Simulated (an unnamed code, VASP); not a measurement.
# PbSe: VASP beside the unnamed code

```
Pb Se
1.0
     0.00000    3.42320    3.46189
     3.42320    0.00000    3.46189
     3.42320    3.42320    0.00000
Pb Se
1 1
Direct
  0.00000 0.00000 0.00000
  0.25000 0.25000 0.25000
```

Change from the starting cell: uniaxial_z strain +1.1%.

Alike in both runs: task single point; functional r2SCAN; k mesh 6 × 6 × 6; no spin polarisation.

```csv
,VASP,unnamed code
version,VASP 6.6.1,unnamed code
potentials or method,"VASP PAW PBE potentials, release 64 (Pb_d, Se)","plane waves, PAW"
plane-wave cutoff (eV),550,500
occupations,"gaussian, width 0.01 eV",fixed
valence electrons in the cell,20,30
```

|  | VASP | unnamed code | unnamed code less VASP |
| --- | --- | --- | --- |
| gap on the k mesh at the Fermi level (eV) | 0.92 | 0.92 | +0.001 |
| pressure (GPa) | -0.4 | -0.4 | -0.01 |

VASP's potentials were made for PBE, not for r2SCAN. VASP's potentials hold 20 valence electrons a cell and the unnamed code's 30, so a difference there can come from the potentials and not from the codes.

Neither program's run includes spin-orbit coupling.
